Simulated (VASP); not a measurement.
Write the native input for VASP 6.6.1 that does the following.

- Task: single point
- Functional: PBE
- Potentials or basis: VASP PAW PBE potentials, release 64 (Sc_sv, Si, Ru_pv)
- Cutoff: 400 eV
- k mesh: 1 × 1 × 1, shifted
- Occupations: fermi-dirac, width 0.05 eV
- Spin: no spin polarisation
- Dipole correction: no
- Further INCAR settings: ALGO = Normal; EDIFF = 1e-06; NBANDS = 104; ISYM = 0

The structure of Sc2Si2Ru lies in POSCAR:

```
Sc2Si2Ru
1.0
    7.1532990000      0.1894690000     -0.0642930000
    0.1894690000      7.2287690000      0.1340270000
   -0.0642930000      0.1340270000      6.9630970000
Sc Si Ru
8 8 4
Direct
    0.8579944655      0.3112042041     -0.0124352322
    0.5725225147      0.0177117917      0.1283120617
    0.7842069143      0.6780642173      0.3372791019
    0.1531493100      0.7754480858      0.5465008527
    0.4530398558      0.4907583414      0.1608579377
    0.4499980329      0.1925639350      0.6707164868
    0.0949725004      0.3826583018      0.4262140141
    0.0439137596      0.8254401677      0.0195289651
    0.4932585732      0.8622025919      0.4635142447
    0.2299795537      0.2006940854     -0.0036423951
    0.2172285019      0.5123006985      0.8379843260
    0.8732303858      0.5520231913      0.6868450330
    0.3843610784      0.8479099845      0.8394284749
    0.8843499099      0.0349429823      0.3522302225
    0.6893200280      0.6978723500      0.9504369557
    1.0236541743      0.1025425617      0.6735417194
    0.7587107959      0.3150672700      0.4767495372
    0.2157596096      0.0703537975      0.3264408817
    0.5165685321      0.5776372216      0.6747314818
    0.7542491024      0.9237628046      0.6865874165
```

The input as run:

INCAR

```
PREC = Accurate
ENCUT = 400
EDIFF = 1E-6
ISMEAR = -1
SIGMA = 0.05
LREAL = F
LASPH = T
NELM = 120
ALGO = Normal
ISIF = 2
LWAVE = F
LCHARG = F
GGA = PE
ISYM = 0
NBANDS = 104
GGA_COMPAT = F
```

KPOINTS

```
Automatic mesh
0
Gamma
  1 1 1
  0.25 0.25 0.25
```

Potentials or basis: VASP PAW PBE potentials, release 64 (Sc_sv, Si, Ru_pv).

Command:

```console
$ cat potpaw_PBE.64/Sc_sv/POTCAR potpaw_PBE.64/Si/POTCAR potpaw_PBE.64/Ru_pv/POTCAR > POTCAR
$ mpirun -np 1 vasp_std > vasp.out
```

Results of the run:

| Quantity | Value |
| --- | --- |
| Pressure | -1.5 GPa |
| Largest force | 1.035 eV/Å |

Caveat: the k points lie up to 0.90 Å⁻¹ apart, too coarse for converged energies, forces and pressures; the atoms stand as in a frame of molecular dynamics.

Wall time 110 s on 1 thread of Intel Xeon 8481C, on a shared host, peak memory 0.32 GiB.
